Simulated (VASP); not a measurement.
Crystal: BaTe.

```
Ba Te
1.0
     0.00000    3.53238    3.53238
     3.53238    0.00000    3.53238
     3.53238    3.53238    0.00000
Ba Te
1 1
Direct
  0.00000 0.00000 0.00000
  0.50000 0.50000 0.50000
```

Base run:

| Item | Value |
| --- | --- |
| Program | VASP 6.6.1 |
| Functional | PBE |
| Potentials or basis | VASP PAW PBE potentials, release 64 (Ba_sv, Te) |
| Cutoff | 520 eV |
| k mesh | 6 × 6 × 6 |
| Occupations | gaussian, width 0.01 eV |
| Spin | no spin polarisation |

Its results: band gap on the k mesh 1.58 eV (least direct gap 1.96 eV); pressure 0.3 GPa.

Question: The run is repeated on the same cell with these changes: functional from PBE to r2SCAN; further incar settings from ALGO = Normal; EDIFF = 1e-07; NBANDS = 15 to ALGO = Normal; EDIFF = 1e-06; NBANDS = 15. What comes out?

Answer: Band gap on the k mesh 1.93 eV (least direct gap 2.32 eV); pressure 0.3 GPa.

Caveats: spin-orbit coupling is left out, which moves the levels of the heavy elements; the PAW data sets were made with another functional, which shifts forces and pressure a little (at least some runs).

A k mesh can miss the band edges.

Wall time of the runs with 2 atoms in the input: PBE single point, 31 s; r2SCAN single point, 1.9 min. They ran on one MPI rank of Intel Xeon Platinum 8259CL (Skylake/Cascade Lake). Launch command: `mpirun -np 1 vasp_std > vasp.out`. The times give a sense of scale, and aren't a controlled comparison. The hosts were shared, so the times are rough.
